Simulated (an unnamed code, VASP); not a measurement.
# One calculation of K3Ti2, two programs

```xyz
5
Lattice="7.7907 0.0000 0.0000 -3.8954 6.7470 0.0000 0.0000 0.0000 4.6803" Properties=species:S:1:pos:R:3 pbc="T T T"
K     3.8954    0.0000    2.3401
K    -1.9477    3.3735    2.3401
K     1.9477    3.3735    2.3401
Ti    0.0000    0.0000    1.3560
Ti    0.0000    0.0000    3.3243
```

Alike in both runs: functional PBE; k mesh 6 × 6 × 4; occupations gaussian, width 0.1 eV; no spin polarisation.

The unnamed code relaxed the structure, and its values are those at the end. VASP's run is a single point on that final structure, the one shown.

|  | VASP | unnamed code |
| --- | --- | --- |
| version | VASP 6.6.1 | unnamed code |
| potentials or method | VASP PAW PBE potentials, release 64 (K_sv, Ti_sv) | scalar-relativistic, plane waves, PAW |
| plane-wave cutoff (eV) | 550 | 420 |
| valence electrons in the cell | 51 | 51 |

|  | VASP | unnamed code | unnamed code less VASP |
| --- | --- | --- | --- |
| gap on the k mesh at the Fermi level (eV) | none | none | - |
| pressure (GPa) | 0.4 | 0.2 | -0.23 |
| rms of the force components (eV/Å) | 0.228 | 0.000 | -0.2280 |

A gap of «none» marks a metal or a gap that the smearing closes. One of these differences is far larger than is usual between the two programs; its cause wasn't traced. With one functional, cell and mesh, what is left measures potentials, basis and numerics.

Cost of the runs:

- unnamed code: 30 s of wall time on 1 thread of an AMD EPYC 9R45 (Zen 5), started by `dft run input.yaml --threads 1 --pin off --max-ram 2560MiB --backend cpu --events-out ev --progress --plain --runs-dir out`.

Each run was timed once on a host shared with other jobs, which can slow it. The unnamed code's time covers its whole relaxation, of 15 steps. The unnamed code was a development build. These times show the scale of the cost.
